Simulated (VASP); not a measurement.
# NaGa3Sb3 (Pm-3n) in VASP: single point with PBE

Aim: the single point of NaGa3Sb3 with PBE.

Program: VASP 6.6.1. These are calculated values, not measurements. Logs are shortened: lines on timing, memory, paths and dates and some standing lists are left out, and cuts for length are marked.

## Step 1: The cell of the first run

The structure is cubic, space group Pm-3n (No. 223). Conventional cell: a = 7.686 Å, b = 7.686 Å, c = 7.686 Å, α = 90.00°, β = 90.00°, γ = 90.00°. Within 5.6 Å of Na (site symmetry m-3) lie 12 Ga at 4.30 Å and 12 Sb at 4.30 Å. Within 3.6 Å of Ga (site symmetry -4m2) lie 4 Sb at 2.72 Å. Sb (site symmetry -4m2) has 4 Ga at 2.72 Å within 3.6 Å.

The cell was generated, and may not be a known phase.

## Step 2: Single point, PBE

INCAR reads:

```
SYSTEM = NaGa3Sb3
  PREC = Accurate
  ENCUT = 520
  EDIFF = 1E-6
  ISMEAR = 0
  SIGMA = 0.1
  LREAL = .False.
  LASPH = .True.
  NELM = 80
  ALGO = Fast
  ISIF = 2
  LWAVE = .False.
  LCHARG = .False.
  GGA = PE
  NBANDS = 74
```

KPOINTS reads:

```
regular mesh
0
Gamma
  6 6 6
  0 0 0
```

POSCAR reads:

```
NaGa3Sb3
1.0
    7.6857251144      0.0000000000      0.0000000000
    0.0000000000      7.6857251144      0.0000000000
    0.0000000000      0.0000000000      7.6857251144
Na Ga Sb
2 6 6
Direct
    0.5000000000      0.5000000000      0.5000000000
    0.0000000000      0.0000000000      0.0000000000
    0.5000000000      0.0000000000      0.7500000000
    0.7500000000      0.5000000000      0.0000000000
    0.0000000000      0.7500000000      0.5000000000
    0.5000000000      0.0000000000      0.2500000000
    0.2500000000      0.5000000000      0.0000000000
    0.0000000000      0.2500000000      0.5000000000
    0.0000000000      0.5000000000      0.7500000000
    0.7500000000      0.0000000000      0.5000000000
    0.5000000000      0.7500000000      0.0000000000
    0.0000000000      0.5000000000      0.2500000000
    0.2500000000      0.0000000000      0.5000000000
    0.5000000000      0.2500000000      0.0000000000
```

Potentials or basis: VASP PAW PBE potentials, release 64 (Na_pv, Ga_d, Sb).

On the command line:

```console
cat potpaw_PBE.64/Na_pv/POTCAR potpaw_PBE.64/Ga_d/POTCAR potpaw_PBE.64/Sb/POTCAR > POTCAR
mpirun -np 1 vasp_std > vasp.out
```

OUTCAR:

```text
SYSTEM = NaGa3Sb3
   PREC = Accurate
   ENCUT = 520
   EDIFF = 1E-6
   ISMEAR = 0
   LREAL = .False.
   LASPH = .True.
   NELM = 80
   ISIF = 2
   GGA = PE

 ion  position               nearest neighbor table
   1  0.500  0.500  0.500-
   2  0.000  0.000  0.000-
   3  0.500  0.000  0.750-  10 2.72  11 2.72  13 2.72  14 2.72
   4  0.750  0.500  0.000-   9 2.72  11 2.72  12 2.72  14 2.72
   5  0.000  0.750  0.500-   9 2.72  10 2.72  12 2.72  13 2.72
   6  0.500  0.000  0.250-  10 2.72  11 2.72  13 2.72  14 2.72
   7  0.250  0.500  0.000-   9 2.72  11 2.72  12 2.72  14 2.72
   8  0.000  0.250  0.500-   9 2.72  10 2.72  12 2.72  13 2.72
   9  0.000  0.500  0.750-   4 2.72   5 2.72   7 2.72   8 2.72
  10  0.750  0.000  0.500-   3 2.72   5 2.72   6 2.72   8 2.72
  11  0.500  0.750  0.000-   3 2.72   4 2.72   6 2.72   7 2.72
  12  0.000  0.500  0.250-   4 2.72   5 2.72   7 2.72   8 2.72
  13  0.250  0.000  0.500-   3 2.72   5 2.72   6 2.72   8 2.72
  14  0.500  0.250  0.000-   3 2.72   4 2.72   6 2.72   7 2.72

  LATTYP: Found a simple cubic cell.
 ALAT       =     7.6857251144

  Lattice vectors:

 A1 = (   7.6857251144,   0.0000000000,   0.0000000000)
 A2 = (   0.0000000000,   7.6857251144,   0.0000000000)
 A3 = (   0.0000000000,   0.0000000000,   7.6857251144)

Analysis of symmetry for initial positions (statically):
=====================================================================
 Subroutine PRICEL returns:
 Original cell was already a primitive cell.

 Routine SETGRP: Setting up the symmetry group for a
 simple cubic supercell.

 Subroutine GETGRP returns: Found 48 space group operations
 (whereof 24 operations were pure point group operations)
 out of a pool of 48 trial point group operations.

The static configuration has the point symmetry T_h .
 The point group associated with its full space group is O_h .

Analysis of symmetry for dynamics (positions and initial velocities):
=====================================================================
 Subroutine PRICEL returns:
 Original cell was already a primitive cell.

 Routine SETGRP: Setting up the symmetry group for a
 simple cubic supercell.

 Subroutine GETGRP returns: Found 48 space group operations
 (whereof 24 operations were pure point group operations)
 out of a pool of 48 trial point group operations.

The dynamic configuration has the point symmetry T_h .
 The point group associated with its full space group is O_h .

 Subroutine INISYM returns: Found 48 space group operations
 (whereof 24 operations are pure point group operations),
 and found     1 'primitive' translations

----------------------------------------------------------------------------------------

                                     Primitive cell

  volume of cell :     453.9986

  direct lattice vectors                    reciprocal lattice vectors
     7.685725114  0.000000000  0.000000000     0.130111341  0.000000000  0.000000000
     0.000000000  7.685725114  0.000000000     0.000000000  0.130111341  0.000000000
     0.000000000  0.000000000  7.685725114     0.000000000  0.000000000  0.130111341

  length of vectors
     7.685725114  7.685725114  7.685725114     0.130111341  0.130111341  0.130111341

  position of ions in fractional coordinates (direct lattice)
     0.500000000  0.500000000  0.500000000
     0.000000000  0.000000000  0.000000000
     0.500000000  0.000000000  0.750000000
     0.750000000  0.500000000  0.000000000
     0.000000000  0.750000000  0.500000000
     0.500000000  0.000000000  0.250000000
     0.250000000  0.500000000  0.000000000
     0.000000000  0.250000000  0.500000000
     0.000000000  0.500000000  0.750000000
     0.750000000  0.000000000  0.500000000
     0.500000000  0.750000000  0.000000000
     0.000000000  0.500000000  0.250000000
     0.250000000  0.000000000  0.500000000
     0.500000000  0.250000000  0.000000000

  ion indices of the primitive-cell ions
   primitive index   ion index
                 1           1
                 2           2
                 3           3
                 4           4
                 5           5
                 6           6
                 7           7
                 8           8
                 9           9
                10          10
                11          11
                12          12
                13          13
                14          14

----------------------------------------------------------------------------------------

 KPOINTS: regular mesh

Automatic generation of k-mesh.
 Grid dimensions read from file:
 generate k-points for:    6    6    6

 Generating k-lattice:

  Cartesian coordinates                     Fractional coordinates (reciprocal lattice)
     0.021685223  0.000000000  0.000000000     0.166666667  0.000000000  0.000000000
     0.000000000  0.021685223  0.000000000     0.000000000  0.166666667  0.000000000
     0.000000000  0.000000000  0.021685223     0.000000000  0.000000000  0.166666667

  Length of vectors
     0.021685223  0.021685223  0.021685223

  Shift w.r.t. Gamma in fractional coordinates (k-lattice)
     0.000000000  0.000000000  0.000000000

 Subroutine IBZKPT returns following result:
 ===========================================

 Found     20 irreducible k-points:

 Following reciprocal coordinates:
            Coordinates               Weight
  0.000000  0.000000  0.000000      1.000000
  0.166667  0.000000  0.000000      6.000000
  0.333333  0.000000  0.000000      6.000000
  0.500000  0.000000  0.000000      3.000000
  0.166667  0.166667  0.000000     12.000000
  0.333333  0.166667  0.000000     24.000000
[... 12 lines left out ...]
  0.500000  0.500000  0.333333      6.000000
  0.500000  0.500000  0.500000      1.000000
   k-points           NKPTS =     20   k-points in BZ     NKDIM =     20   number of bands    NBANDS=     74
   number of dos      NEDOS =    301   number of ions     NIONS =     14
   total plane-waves  NPLWV = 216000
   dimension x,y,z NGX =    60 NGY =   60 NGZ =   60
   dimension x,y,z NGXF=   120 NGYF=  120 NGZF=  120
   ions per type =               2   6   6
   NGX,Y,Z   is equivalent  to a cutoff of  12.98, 12.98, 12.98 a.u.
   NGXF,Y,Z  is equivalent  to a cutoff of  25.96, 25.96, 25.96 a.u.
 SYSTEM =  NaGa3Sb3
   PREC   = accura    normal or accurate (medium, high low for compatibility)
   ISTART =      0    job   : 0-new  1-cont  2-samecut
   ICHARG =      2    charge: 1-file 2-atom 10-const
   ISPIN  =      1    spin polarized calculation?
   LNONCOLLINEAR =      F non collinear calculations
   LSORBIT =      F    spin-orbit coupling
   LASPH  =      T    aspherical Exc in radial PAW
   ENCUT  =  520.0 eV  38.22 Ry    6.18 a.u.  14.29 14.29 14.29*2*pi/ulx,y,z
   NELM   =     80;   NELMIN=  2; NELMDL= -5     # of ELM steps
   EDIFF  = 0.1E-05   stopping-criterion for ELM
   LREAL  =      F    real-space projection
   EDIFFG = 0.1E-04   stopping-criterion for IOM
   NSW    =      0    number of steps for IOM
   IBRION =     -1    ionic relax: 0-MD 1-quasi-New 2-CG
   NFREE  =      0    steps in history (QN), initial steepest desc. (CG)
   ISIF   =      2    stress and relaxation
   ISYM   =      2    0-nonsym 1-usesym 2-fastsym
   POTIM  = 0.5000    time-step for ionic-motion
   TEBEG  =    0.0;   TEEND  =   0.0 temperature during run
   PSTRESS=    0.0 pullay stress
   NELECT =     122.0000    total number of electrons
   NUPDOWN=      -1.0000    fix difference up-down
   EMIN   =  10.00;   EMAX   =-10.00  energy-range for DOS
   EFERMI =   0.00;   METHOD = LEGACY
   ISMEAR =     0;   SIGMA  =   0.10  broadening in eV -4-tet -1-fermi 0-gaus
   EFERMI_NEDOS =   21; number of points for ismear=-14 and -15
   IALGO  =     68    algorithm
   IMIX   =      4    mixing-type and parameters
     AMIX     =   0.40;   BMIX     =  1.00
     AMIX_MAG =   1.60;   BMIX_MAG =  1.00
  volume/ion in A,a.u.               =      32.43       218.84
  Fermi-wavevector in a.u.,A,eV,Ry     =   1.056436  1.996375 15.184882  1.116057
  Thomas-Fermi vector in A             =   2.191672
   LORBIT       =      0    0 simple, 1 ext, 2 COOP (PROOUT), +10 PAW based schemes
   GGA     = PE    functional components
   LHFCALC =     F    Hartree Fock is set to
   AEXX    =    0.0000 exact exchange contribution
   IVDW    =     0    specifies the selected vdW correction
   LEPSILON=     F    determine dielectric tensor
   LRPA    =     F    only Hartree local field effects (RPA)
 non-spin polarized calculation
 RMM-DIIS sequential band-by-band and
 Gauss-broadening in eV      SIGMA  =   0.10
  energy-cutoff  :      520.00
  volume of cell :      454.00
 maximum number of plane-waves:     12268
 NGX is ok and might be reduce to    60

 number of electron     122.0000051 magnetization

 Free energy of the ion-electron system (eV)
  ---------------------------------------------------
  ext. energy  EPLUGINS =         0.00000000
  ---------------------------------------------------
  free energy    TOTEN  =       -45.64036380 eV

  energy without entropy =      -45.62271425  energy(sigma->0) =      -45.63153902

 E-fermi :   3.8375     XC(G=0):  -8.2565

 val. band max:        3.8144758228   @ k =   0.3333   0.1667   0.1667
 cond. band min:       3.8779572205   @ k =   0.1667   0.0000   0.0000
 fundamental gap:      0.0634813977
 Fermi energy:         3.8374985310

 k-point     1 :       0.0000    0.0000    0.0000
  band No.  band energies     occupation
      1     -22.1176      2.00000
      2     -22.1176      2.00000
      3     -22.1176      2.00000
      4     -22.1176      2.00000
      5     -22.1176      2.00000
      6     -22.1176      2.00000
[... 65 lines left out ...]
     72       7.5600      0.00000
     73       7.9300      0.00000
[... 1442 lines left out ...]
     72       6.2734      0.00000
     73       6.6481      0.00000
 [bands above 73 left out]

------------------------ aborting loop because EDIFF is reached ----------------------------------------

  FORCE on cell =-STRESS in cart. coord.  units (eV):
  Direction    XX          YY          ZZ          XY          YZ          ZX
  --------------------------------------------------------------------------------------
  -------------------------------------------------------------------------------------
  Total        0.0340843      0.0340843      0.0340843      0.0000000      0.0000000      0.0000000
  in kB        0.1202848      0.1202848      0.1202848      0.0000000      0.0000000      0.0000000
  external PRESSURE =       0.1202848 kB  Pullay stress =       0.0000000 kB

 VOLUME and BASIS-vectors are now :
 -----------------------------------------------------------------------------
  energy-cutoff  :      520.00
  volume of cell :      454.00
      direct lattice vectors                 reciprocal lattice vectors
     7.685725114  0.000000000  0.000000000     0.130111341  0.000000000  0.000000000
     0.000000000  7.685725114  0.000000000     0.000000000  0.130111341  0.000000000
     0.000000000  0.000000000  7.685725114     0.000000000  0.000000000  0.130111341

 POSITION                                       TOTAL-FORCE (eV/Angst)
 -----------------------------------------------------------------------------------
      3.84286      3.84286      3.84286        -0.000000      0.000000      0.000000
      0.00000      0.00000      0.00000        -0.000000      0.000000      0.000000
      3.84286      0.00000      5.76429        -0.000000      0.000000      0.000000
      5.76429      3.84286      0.00000        -0.000000     -0.000000      0.000000
      0.00000      5.76429      3.84286        -0.000000      0.000000      0.000000
      3.84286      0.00000      1.92143         0.000000     -0.000000     -0.000000
      1.92143      3.84286      0.00000         0.000000     -0.000000     -0.000000
      0.00000      1.92143      3.84286         0.000000     -0.000000     -0.000000
      0.00000      3.84286      5.76429        -0.000000      0.000000      0.000000
      5.76429      0.00000      3.84286        -0.000000     -0.000000     -0.000000
      3.84286      5.76429      0.00000        -0.000000      0.000000      0.000000
      0.00000      3.84286      1.92143        -0.000000      0.000000      0.000000
      1.92143      0.00000      3.84286         0.000000      0.000000      0.000000
      3.84286      1.92143      0.00000        -0.000000      0.000000     -0.000000
 -----------------------------------------------------------------------------------
    total drift:                                0.000000     -0.000000      0.000000

  FREE ENERGIE OF THE ION-ELECTRON SYSTEM (eV)
  ---------------------------------------------------
  free  energy   TOTEN  =       -45.6403638013 eV

  energy  without entropy=      -45.6227142479  energy(sigma->0) =      -45.63153902
```

It took 19 min on 1 thread of Intel Xeon 8481C, shared host; peak memory 0.83 GiB.

What came out:

* Free energy: -45.6404 eV
* Pressure: 0.0 GPa
* Band gap on the k mesh: zero (bands 61 and 62 overlap by 2.01 eV)

Caveat: spin-orbit coupling is left out, which moves the levels of the heavy elements.

The gap in the log of VASP goes by the Fermi energy; the results here count the filled bands.